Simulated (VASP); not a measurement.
# SiH6O in VASP: a series of runs, part 2 of 2

VASP 6.6.1. The steps go on from the part before.

### 3 Single point, r2SCAN+D3(BJ)

POSCAR

```
SiH6O
1.0
    8.1882440000      0.0000000000      0.0000000000
    0.0000000000      8.1882440000      0.0000000000
    0.0000000000      0.0000000000      8.1882440000
O H Si
5 30 5
Direct
    0.5774864550      0.5214671180      0.0940372563
    0.8790529447      0.5830187767      0.3730714424
    0.4333774128      0.3924651000      0.5389800304
    0.4743263635      0.6372062191      0.7702872557
    0.2606175390      0.3817301976      0.2409552036
    0.4763414476      0.4904226108      0.1406895056
    0.5433521522      0.5436696806     -0.0237047162
    0.8386657750      0.6885114806      0.3282144499
    0.7821212949      0.5191345055      0.3836597932
    0.3619090980      0.3980096343      0.4374808567
    0.4088788756      0.2940801471      0.5995424660
    0.3633624010      0.6740395132      0.7857362336
    0.4639334148      0.5554792945      0.6896594679
    0.1615242536      0.4425735237      0.2205478977
    0.2370960123      0.2692762942      0.2052454714
    0.7683942980      0.1875371569      0.0422557022
    0.8558000958      0.2106800921      0.3171864444
    0.5604864730      0.1820048352      0.2713035909
    0.7413799589     -0.0411932033      0.2263855352
    0.0513541121      0.8701621495      0.2637317598
    0.2949838818      0.7075143340      0.2532533227
    0.3171986570      0.9896138904      0.3407079711
    0.1908834177      0.7983030305      0.5254484356
    0.0769151481      0.1337405187      1.0031088473
    0.1559308687      0.1316277336      0.7123383231
    0.3622876895      0.1607304326      0.9342051849
    0.2195708872     -0.0999359570      0.9066901279
    0.8418044211      0.6921142067      0.8921693100
    0.8690874380      0.3949442640      0.8045925353
    1.1075879029      0.5659088811      0.8193331806
    0.9749953714      0.4895310887      1.0633415418
    0.6428728797     -0.0710530854      0.8745709092
    0.7391450475     -0.1163619452      0.5984189040
    0.4585598573     -0.0314719493      0.6263491904
    0.6996860377      0.1462828904      0.6751508626
    0.7305839933      0.1369402280      0.2143072434
    0.2115105510      0.8453094461      0.3439321056
    0.2014107054      0.0794798006      0.8801765067
    0.9519012868      0.5368306074      0.8943797962
    0.6339454467     -0.0206149206      0.6988189409
```

INCAR.step1

```
SYSTEM = SiH6O
ALGO = Normal
EDIFF = 1E-5
ENCUT = 580
GGA = PE
GGA_COMPAT = .FALSE.
ISMEAR = -1
LASPH = .TRUE.
LCHARG = .FALSE.
LREAL = Auto
LWAVE = .TRUE.
NBANDS = 66
NELM = 120
PREC = Accurate
SIGMA = 0.02
```

INCAR.step2

```
SYSTEM = SiH6O
ALGO = Normal
EDIFF = 1E-6
ENCUT = 580
GGA_COMPAT = .FALSE.
ISIF = 2
ISMEAR = -1
ISTART = 1
IVDW = 12
LASPH = .TRUE.
LCHARG = .TRUE.
LELF = .TRUE.
LMIXTAU = .TRUE.
LREAL = Auto
LVHAR = .TRUE.
LWAVE = .FALSE.
METAGGA = R2SCAN
NBANDS = 66
NELM = 120
PREC = Accurate
SIGMA = 0.02
VDW_A1 = 0.49484001
VDW_A2 = 5.73083694
VDW_S6 = 1.0
VDW_S8 = 0.78981345
```

KPOINTS

```
k-points
0
G
  1 1 1
  0 0 0
```

Potentials or basis: VASP PAW PBE potentials, release 64 (O, H, Si).

Run with:

```
$ cat potpaw_PBE.64/O/POTCAR potpaw_PBE.64/H/POTCAR potpaw_PBE.64/Si/POTCAR > POTCAR
$ cp INCAR.step1 INCAR
$ mpirun -np 1 vasp_gam > vasp.out
$ cp INCAR.step2 INCAR
$ mpirun -np 1 vasp_gam > vasp.out
```

OUTCAR:

```text
SYSTEM = SiH6O
   EDIFF = 1E-6
   ENCUT = 580
   ISIF = 2
   ISMEAR = -1
   ISTART = 1
   IVDW = 12
   LASPH = .TRUE.
   LREAL = Auto
   METAGGA = R2SCAN
   NELM = 120
   PREC = Accurate
 IVDW          = 12

 ion  position               nearest neighbor table
   1  0.577  0.521  0.094-   6 0.95   7 1.02
   2  0.879  0.583  0.373-   9 0.95   8 1.00
   3  0.433  0.392  0.539-  11 0.97  10 1.02
   4  0.474  0.637  0.770-  13 0.94  12 0.97
   5  0.261  0.382  0.241-  14 0.97  15 0.99
   6  0.476  0.490  0.141-   1 0.95
   7  0.543  0.544  0.976-   1 1.02
   8  0.839  0.689  0.328-   2 1.00
   9  0.782  0.519  0.384-   2 0.95
  10  0.362  0.398  0.437-   3 1.02
  11  0.409  0.294  0.600-   3 0.97
[... 22 lines left out ...]
  34  0.459  0.969  0.626-  40 1.56
  35  0.700  0.146  0.675-  40 1.48
  36  0.731  0.137  0.214-  17 1.46  19 1.46  16 1.50  18 1.51
  37  0.212  0.845  0.344-  22 1.46  20 1.48  21 1.51  23 1.54
  38  0.201  0.079  0.880-  25 1.49  27 1.49  24 1.50  26 1.54
  39  0.952  0.537  0.894-  30 1.44  31 1.45  29 1.53  28 1.56
  40  0.634  0.979  0.699-  33 1.43  35 1.48  32 1.50  34 1.56

  LATTYP: Found a simple cubic cell.
 ALAT       =     8.1882440000

  Lattice vectors:

 A1 = (   8.1882440000,   0.0000000000,   0.0000000000)
 A2 = (   0.0000000000,   8.1882440000,   0.0000000000)
 A3 = (   0.0000000000,   0.0000000000,   8.1882440000)

Analysis of symmetry for initial positions (statically):
=====================================================================
 Subroutine PRICEL returns:
 Original cell was already a primitive cell.

 Routine SETGRP: Setting up the symmetry group for a
 simple cubic supercell.

 Subroutine GETGRP returns: Found  1 space group operations
 (whereof  1 operations were pure point group operations)
 out of a pool of 48 trial point group operations.

The static configuration has the point symmetry C_1 .

Analysis of symmetry for dynamics (positions and initial velocities):
=====================================================================
 Subroutine PRICEL returns:
 Original cell was already a primitive cell.

 Routine SETGRP: Setting up the symmetry group for a
 simple cubic supercell.

 Subroutine GETGRP returns: Found  1 space group operations
 (whereof  1 operations were pure point group operations)
 out of a pool of 48 trial point group operations.

The dynamic configuration has the point symmetry C_1 .

 Subroutine INISYM returns: Found  1 space group operations
 (whereof  1 operations are pure point group operations),
 and found     1 'primitive' translations

----------------------------------------------------------------------------------------

                                     Primitive cell

  volume of cell :     549.0000

  direct lattice vectors                    reciprocal lattice vectors
     8.188244000  0.000000000  0.000000000     0.122126307  0.000000000  0.000000000
     0.000000000  8.188244000  0.000000000     0.000000000  0.122126307  0.000000000
     0.000000000  0.000000000  8.188244000     0.000000000  0.000000000  0.122126307

  length of vectors
     8.188244000  8.188244000  8.188244000     0.122126307  0.122126307  0.122126307

  position of ions in fractional coordinates (direct lattice)
     0.577486455  0.521467118  0.094037256
     0.879052945  0.583018777  0.373071442
     0.433377413  0.392465100  0.538980030
     0.474326363  0.637206219  0.770287256
     0.260617539  0.381730198  0.240955204
     0.476341448  0.490422611  0.140689506
[... 32 lines left out ...]
     0.951901287  0.536830607  0.894379796
     0.633945447  0.979385079  0.698818941

  ion indices of the primitive-cell ions
   primitive index   ion index
                 1           1
                 2           2
                 3           3
                 4           4
                 5           5
                 6           6
[... 32 lines left out ...]
                39          39
                40          40

----------------------------------------------------------------------------------------

 KPOINTS: k-points

Automatic generation of k-mesh.
 Grid dimensions read from file:
 generate k-points for:    1    1    1

 Generating k-lattice:

  Cartesian coordinates                     Fractional coordinates (reciprocal lattice)
     0.122126307  0.000000000  0.000000000     1.000000000  0.000000000  0.000000000
     0.000000000  0.122126307  0.000000000     0.000000000  1.000000000  0.000000000
     0.000000000  0.000000000  0.122126307     0.000000000  0.000000000  1.000000000

  Length of vectors
     0.122126307  0.122126307  0.122126307

  Shift w.r.t. Gamma in fractional coordinates (k-lattice)
     0.000000000  0.000000000  0.000000000

 Subroutine IBZKPT returns following result:
 ===========================================

 Found      1 irreducible k-points:

 Following reciprocal coordinates:
            Coordinates               Weight
  0.000000  0.000000  0.000000      1.000000
   k-points           NKPTS =      1   k-points in BZ     NKDIM =      1   number of bands    NBANDS=     66
   number of dos      NEDOS =    301   number of ions     NIONS =     40
   total plane-waves  NPLWV = 262144
   dimension x,y,z NGX =    64 NGY =   64 NGZ =   64
   dimension x,y,z NGXF=   128 NGYF=  128 NGZF=  128
   ions per type =               5  30   5
   NGX,Y,Z   is equivalent  to a cutoff of  12.99, 12.99, 12.99 a.u.
   NGXF,Y,Z  is equivalent  to a cutoff of  25.99, 25.99, 25.99 a.u.
 SYSTEM =  SiH6O
   PREC   = accura    normal or accurate (medium, high low for compatibility)
   ISTART =      1    job   : 0-new  1-cont  2-samecut
   ICHARG =      0    charge: 1-file 2-atom 10-const
   ISPIN  =      1    spin polarized calculation?
   LNONCOLLINEAR =      F non collinear calculations
   LSORBIT =      F    spin-orbit coupling
   LASPH  =      T    aspherical Exc in radial PAW
   ENCUT  =  580.0 eV  42.63 Ry    6.53 a.u.  16.08 16.08 16.08*2*pi/ulx,y,z
   NELM   =    120;   NELMIN=  2; NELMDL=  0     # of ELM steps
   EDIFF  = 0.1E-05   stopping-criterion for ELM
   LREAL  =      T    real-space projection
   EDIFFG = 0.1E-04   stopping-criterion for IOM
   NSW    =      0    number of steps for IOM
   IBRION =     -1    ionic relax: 0-MD 1-quasi-New 2-CG
   NFREE  =      0    steps in history (QN), initial steepest desc. (CG)
   ISIF   =      2    stress and relaxation
   ISYM   =      2    0-nonsym 1-usesym 2-fastsym
   POTIM  = 0.5000    time-step for ionic-motion
   TEBEG  =    0.0;   TEEND  =   0.0 temperature during run
   PSTRESS=    0.0 pullay stress
   NELECT =      80.0000    total number of electrons
   NUPDOWN=      -1.0000    fix difference up-down
   EMIN   =  10.00;   EMAX   =-10.00  energy-range for DOS
   EFERMI =   0.00;   METHOD = LEGACY
   ISMEAR =    -1;   SIGMA  =   0.02  broadening in eV -4-tet -1-fermi 0-gaus
   EFERMI_NEDOS =   21; number of points for ismear=-14 and -15
   IALGO  =     38    algorithm
   IMIX   =      4    mixing-type and parameters
     AMIX     =   0.40;   BMIX     =  1.00
     AMIX_MAG =   1.60;   BMIX_MAG =  1.00
  volume/ion in A,a.u.               =      13.72        92.62
  Fermi-wavevector in a.u.,A,eV,Ry     =   0.861484  1.627969 10.097635  0.742155
  Thomas-Fermi vector in A             =   1.979145
   LORBIT       =      0    0 simple, 1 ext, 2 COOP (PROOUT), +10 PAW based schemes
   METAGGA = R2SCAN    functional components
   LHFCALC =     F    Hartree Fock is set to
   AEXX    =    0.0000 exact exchange contribution
   IVDW    =    12    specifies the selected vdW correction
   LEPSILON=     F    determine dielectric tensor
   LRPA    =     F    only Hartree local field effects (RPA)
 non-spin polarized calculation
  energy-cutoff  :      580.00
  volume of cell :      549.00
 maximum number of plane-waves:      8683
   NGX = 33   NGY = 33   NGZ = 33

 number of electron      79.9999994 magnetization

 Free energy of the ion-electron system (eV)
  ---------------------------------------------------
  ext. energy  EPLUGINS =         0.00000000
  ---------------------------------------------------
  free energy    TOTEN  =      -190.72939371 eV

  energy without entropy =     -190.72939371  energy(sigma->0) =     -190.72939371

 E-fermi :  -3.0713     XC(G=0):  -6.4312

 val. band max:       -3.5473541903   @ k =   0.0000   0.0000   0.0000
 cond. band min:       1.6355896097   @ k =   0.0000   0.0000   0.0000
 fundamental gap:      5.1829438001
 Fermi energy:        -3.0712925316

 k-point     1 :       0.0000    0.0000    0.0000
  band No.  band energies     occupation
      1     -24.2535      2.00000
      2     -23.5774      2.00000
      3     -23.0800      2.00000
      4     -23.0557      2.00000
      5     -22.4155      2.00000
      6     -11.3888      2.00000
[... 44 lines left out ...]
     51       3.7508      0.00000
     52       3.7946      0.00000
 [bands above 52 left out]

------------------------ aborting loop because EDIFF is reached ----------------------------------------

 Edisp (eV)   -0.82737

 E8    (eV) :    -0.1673

  FORCE on cell =-STRESS in cart. coord.  units (eV):
  Direction    XX          YY          ZZ          XY          YZ          ZX
  --------------------------------------------------------------------------------------
  -------------------------------------------------------------------------------------
  Total      -4.38968    -2.99050    -6.87543     0.88828     1.98410    -3.04647
  in kB     -12.81064    -8.72735   -20.06495     2.59232     5.79031    -8.89069
  external pressure =      -13.87 kB  Pullay stress =        0.00 kB

 VOLUME and BASIS-vectors are now :
 -----------------------------------------------------------------------------
  energy-cutoff  :      580.00
  volume of cell :      549.00
      direct lattice vectors                 reciprocal lattice vectors
     8.188244000  0.000000000  0.000000000     0.122126307  0.000000000  0.000000000
     0.000000000  8.188244000  0.000000000     0.000000000  0.122126307  0.000000000
     0.000000000  0.000000000  8.188244000     0.000000000  0.000000000  0.122126307

 POSITION                                       TOTAL-FORCE (eV/Angst)
 -----------------------------------------------------------------------------------
      4.72860      4.26990      0.77000         0.273558      0.551209     -2.267340
      7.19790      4.77390      3.05480         0.139717      1.617533     -0.460530
      3.54860      3.21360      4.41330        -0.677711      0.325125     -0.985336
      3.88390      5.21760      6.30730        -0.026289      1.146165      1.351459
      2.13400      3.12570      1.97300        -0.032848     -0.860199     -0.219862
      3.90040      4.01570      1.15200        -0.965198     -0.465713      0.702258
[... 32 lines left out ...]
      7.79440      4.39570      7.32340        -2.165380      0.183388     -0.463804
      5.19090      8.01944      5.72210        -1.161607      0.245863      0.258132
 -----------------------------------------------------------------------------------
    total drift:                               -0.009702     -0.000504     -0.004046

  FREE ENERGIE OF THE ION-ELECTRON SYSTEM (eV)
  ---------------------------------------------------
  free  energy   TOTEN  =      -191.5567609368 eV

  energy  without entropy=     -191.5567609368  energy(sigma->0) =     -191.55676094
```

It took 6.1 min on 1 thread of Intel Xeon (Emerald Rapids), shared host; peak memory 0.64 GiB.

Results:

| Quantity | Value |
| --- | --- |
| Free energy | -191.5568 eV |
| Pressure | -1.4 GPa |
| Largest force | 2.349 eV/Å |
| Band gap on the k mesh | 5.18 eV |
| Dispersion energy per atom | -0.021 eV |

Forces in eV/Å, atoms in the order of the input:
```
O    0.274  0.551 -2.267
O    0.140  1.618 -0.461
O   -0.678  0.325 -0.985
O   -0.026  1.146  1.351
O   -0.033 -0.860 -0.220
H   -0.965 -0.466  0.702
H    0.697 -0.034  1.527
H    0.417 -1.270  0.456
H   -0.517 -0.368 -0.009
H    0.798 -0.414  1.370
H   -0.114  0.072 -0.398
H    0.081  0.103  0.083
H   -0.046 -1.361 -1.463
H   -0.181  0.033  0.078
H    0.192  0.918  0.259
H   -0.273 -0.111  0.367
H    0.241  0.183  0.382
H    0.609 -0.003 -0.256
H    0.088 -0.388  0.024
H    0.045  0.212  0.074
H   -0.189  0.486  0.329
H    0.039  0.357 -0.181
H    0.004  0.216 -0.985
H    0.072  0.015 -0.293
H    0.027 -0.162  0.142
H   -0.690 -0.344 -0.393
H   -0.021  0.146 -0.304
H    0.829 -0.985 -0.068
H    0.360  0.719  0.385
H    0.846  0.228 -0.397
H    0.161 -0.161  0.534
H   -0.150  0.150 -0.438
H    0.571 -0.864 -0.555
H    0.951  0.201  0.561
H   -0.222  0.222  0.177
Si  -0.687  0.353 -0.534
Si   0.045 -1.233  0.769
Si   0.633  0.341  0.841
Si  -2.165  0.183 -0.464
Si  -1.162  0.246  0.258
```

Stress tensor (GPa, compression positive):
```
-1.28  0.26 -0.89
 0.26 -0.87  0.58
-0.89  0.58 -2.01
```

Caveat: the k points lie up to 0.77 Å⁻¹ apart; the PAW data sets were made with another functional, which shifts forces and pressure a little.
